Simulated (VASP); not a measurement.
Pt, 1 atom in the cell. It takes space group Fm-3m (No. 225, cubic). Conventional cell: a = 3.891 Å, b = 3.891 Å, c = 3.891 Å, α = 90.00°, β = 90.00°, γ = 90.00°. Within 3.6 Å of Pt (site symmetry m-3m) lie 12 Pt at 2.75 Å. 

```yaml
Program: VASP 6.6.1
Task: single point
Functional: LDA
Potentials_or_basis: VASP PAW LDA potentials, release 64 (Pt)
Cutoff: 500 eV
k_mesh: 8 × 8 × 8
Occupations: gaussian, width 0.1 eV
Spin: no spin polarisation
Dipole_correction: no
Further_INCAR_settings: ALGO = Normal; EDIFF = 1e-06; NBANDS = 11
```

Potentials or basis: VASP PAW LDA potentials, release 64 (Pt).

Command:

```bash
$ cat potpaw_LDA.64/Pt/POTCAR > POTCAR
$ mpirun -np 1 vasp_std > vasp.out
```

Hardware: 1 thread of Intel Xeon 8481C, with other jobs on the host.

**Question.** How long does it take, and how much memory?

**Answer.** Wall time 4 s on 1 thread of Intel Xeon 8481C, with other jobs on the host, peak memory 0.12 GiB. Counts: scf iterations 11, k points 29.
